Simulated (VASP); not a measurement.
Wanted: the native input for a VASP 6.6.1 run.

```
Task                   : single point
Functional             : r2SCAN
Potentials or basis    : VASP PAW PBE potentials, release 64 (Pt, S)
Cutoff                 : 550 eV
k mesh                 : 6 × 6 × 2
Occupations            : gaussian, width 0.01 eV
Spin                   : no spin polarisation
Dipole correction      : no
Further INCAR settings : ALGO = Normal; EDIFF = 1e-06; NBANDS = 18
```

PtS2:

```
CELL_PARAMETERS angstrom
3.55264 0.00000 0.00000
-1.77632 3.07668 0.00000
0.00000 0.00000 5.12271
ATOMIC_POSITIONS crystal
Pt 0.00000 0.00000 0.00000
S 0.33333 0.66667 0.23926
S 0.66667 0.33333 0.76074
```

The input as run:

POSCAR

```
PtS2
1.0
    3.5526415803      0.0000000000      0.0000000000
   -1.7763207902      3.0766778591      0.0000000000
    0.0000000000      0.0000000000      5.1227110450
Pt S
1 2
Direct
    0.0000000000      0.0000000000      0.0000000000
    0.3333333333      0.6666666667      0.2392599773
    0.6666666667      0.3333333333      0.7607400227
```

INCAR.step1

```
ALGO     = Normal         # electronic algorithm
EDIFF    = 1E-5           # SCF threshold, eV
ENCUT    = 550            # plane-wave cutoff, eV
GGA      = PE             # functional
GGA_COMPAT= F            
ISMEAR   = 0              # smearing method
LASPH    = T              # aspherical terms in the spheres
LCHARG   = F              # write CHGCAR
LREAL    = F              # projectors in reciprocal space
LWAVE    = T              # write WAVECAR
NBANDS   = 18             # bands
NELM     = 120            # most SCF steps
PREC     = Accurate       # precision mode
SIGMA    = 0.01           # smearing width, eV
```

INCAR.step2

```
ALGO     = Normal         # electronic algorithm
EDIFF    = 1E-6           # SCF threshold, eV
ENCUT    = 550            # plane-wave cutoff, eV
GGA_COMPAT= F            
ISIF     = 2              # what is computed and relaxed
ISMEAR   = 0              # smearing method
ISTART   = 1            
LASPH    = T              # aspherical terms in the spheres
LCHARG   = F              # write CHGCAR
LMIXTAU  = T            
LREAL    = F              # projectors in reciprocal space
LWAVE    = F              # write WAVECAR
METAGGA  = R2SCAN         # meta-GGA
NBANDS   = 18             # bands
NELM     = 120            # most SCF steps
PREC     = Accurate       # precision mode
SIGMA    = 0.01           # smearing width, eV
```

KPOINTS

```
k-points
0
Gamma
  6 6 2
```

Potentials or basis: VASP PAW PBE potentials, release 64 (Pt, S).

Run with:

```sh
$ cat potpaw_PBE.64/Pt/POTCAR potpaw_PBE.64/S/POTCAR > POTCAR
$ cp INCAR.step1 INCAR
$ mpirun -np 1 vasp_std > vasp.out
$ cp INCAR.step2 INCAR
$ mpirun -np 1 vasp_std > vasp.out
```

Results of the run:

| Property | Result |
| --- | --- |
| Pressure | 1.3 GPa |
| Largest force | 0.038 eV/Å |
| Band gap on the k mesh | 0.99 eV (least direct gap 1.71 eV) |

Caveat: the k points lie up to 0.61 Å⁻¹ apart; the PAW data sets were made with another functional, which shifts forces and pressure a little; spin-orbit coupling is left out, which moves the levels of the heavy elements.

It used 71 s of CPU time on 1 thread of Intel Xeon 8481C, with other jobs on the host.
